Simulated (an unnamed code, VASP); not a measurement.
# Two plane-wave programs on W14S27

```
W S
1.0
     7.88522   -2.73152    0.00000
    -6.30818   -5.46304    0.00000
     0.00000    0.00000  -12.14483
W S
14 27
Direct
  0.09524 0.61905 0.25054
  0.38089 0.47620 0.24988
  0.95239 0.19058 0.24985
  0.66674 0.33339 0.24988
  0.23808 0.04755 0.24988
  0.80962 0.76189 0.24985
  0.52370 0.90467 0.24985
  0.32457 0.66457 0.74801
  0.62141 0.52510 0.75081
  0.18919 0.23917 0.75081
  0.91142 0.38971 0.74801
  0.47511 0.09287 0.75081
  0.04972 0.80286 0.74801
  0.76190 0.95238 0.75274
  0.37690 0.47869 0.87908
  0.95479 0.19977 0.88014
  0.67322 0.33738 0.87908
  0.23560 0.04107 0.87908
  0.81640 0.75949 0.88014
  0.51452 0.89788 0.88014
  0.33371 0.66675 0.37979
  0.61899 0.52383 0.37958
  0.19045 0.23801 0.37958
  0.90447 0.38058 0.37979
  0.47627 0.09530 0.37958
  0.04754 0.80981 0.37979
  0.76190 0.95238 0.37948
  0.09524 0.61905 0.61540
  0.38144 0.47852 0.62120
  0.94972 0.19078 0.62179
  0.66852 0.33285 0.62120
  0.23576 0.04577 0.62120
  0.81249 0.76457 0.62179
  0.52351 0.90180 0.62179
  0.33253 0.66642 0.12038
  0.61903 0.52382 0.12018
  0.19047 0.23807 0.12018
  0.90532 0.38176 0.12038
  0.47622 0.09526 0.12018
  0.04787 0.80897 0.12038
  0.76190 0.95238 0.12011
```

Change from the starting cell: S vacancy (site f), charge +0, atoms relaxed at the host's cell.

Alike in both runs: functional PBE; dispersion D3(BJ); k mesh 2 × 2 × 2; occupations gaussian, width 0.01 eV; no spin polarisation.

The unnamed code relaxed the structure, and its values are those at the end. VASP's run is a single point on that final structure, the one shown.

|  | VASP | unnamed code |
| --- | --- | --- |
| version | VASP 6.6.1 | unnamed code |
| potentials or method | VASP PAW PBE potentials, release 64 (W_sv, S) | scalar-relativistic, plane waves, PAW |
| plane-wave cutoff (eV) | 520 | 420 |
| valence electrons in the cell | 358 | 358 |

|  | VASP | unnamed code | unnamed code less VASP |
| --- | --- | --- | --- |
| gap on the k mesh at the Fermi level (eV) | 0.64 | 0.63 | -0.014 |
| least direct gap on the mesh (eV) | 0.83 | 0.82 | -0.014 |
| rms of the force components (eV/Å) | 0.005 | 0.005 | -0.0002 |

The k mesh is coarse, so the values compare programs but aren't converged. Spin-orbit coupling is off throughout.

Time and hardware:

- unnamed code: 106 s of wall time on 4 threads of an Arm Neoverse V1, started by `dft run input.yaml --threads 4 --pin off --max-ram 6144MiB --backend cpu --events-out ev --progress --plain --runs-dir out`.

Each time is that of a single run on a host shared with other jobs, which can slow it. The unnamed code's time covers its whole relaxation, of 5 steps. The unnamed code was a development build.
